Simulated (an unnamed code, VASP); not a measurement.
**Two plane-wave programs on HfMg3Cu**

```
CELL_PARAMETERS angstrom
3.64390 0.00000 0.00000
0.00000 3.64390 0.00000
0.00000 0.00000 8.38691
ATOMIC_POSITIONS crystal
Mg 0.50000 0.50000 0.50000
Mg 0.00000 0.00000 0.29571
Mg 0.00000 0.00000 0.70429
Hf 0.50000 0.50000 0.00000
Cu 0.00000 0.00000 0.00000
```

Alike in both runs: functional PBE; k mesh 10 × 10 × 6; occupations gaussian, width 0.1 eV; no spin polarisation.

The unnamed code relaxed the structure, and its values are those at the end. VASP's run is a single point on that final structure, the one shown.

```csv
,VASP,unnamed code
version,VASP 6.6.1,unnamed code
potentials or method,"VASP PAW PBE potentials, release 64 (Mg, Hf_pv, Cu)","scalar-relativistic, plane waves, PAW"
plane-wave cutoff (eV),520,420
valence electrons in the cell,27,75
```

```csv
,VASP,unnamed code,unnamed code less VASP
gap on the k mesh at the Fermi level (eV),none,none,-
pressure (GPa),-0.5,0.0,+0.46
```

A gap of «none» marks a metal or a gap that the smearing closes. VASP's potentials hold 27 valence electrons a cell and the unnamed code's 75, so a difference there can come from the potentials and not from the codes.

Spin-orbit coupling is off throughout.

Run times:

- unnamed code: 118 s of wall time on 1 thread of an Intel Xeon at 2.7 GHz, started by `dft run input.yaml --threads 1 --pin off --max-ram 2560MiB --backend cpu --events-out ev --progress --plain --runs-dir out`.

Each time is that of a single run on a shared host, so it is rough. The unnamed code's time covers its whole relaxation, of 6 steps. The unnamed code was a development build. These times show the scale of the cost.
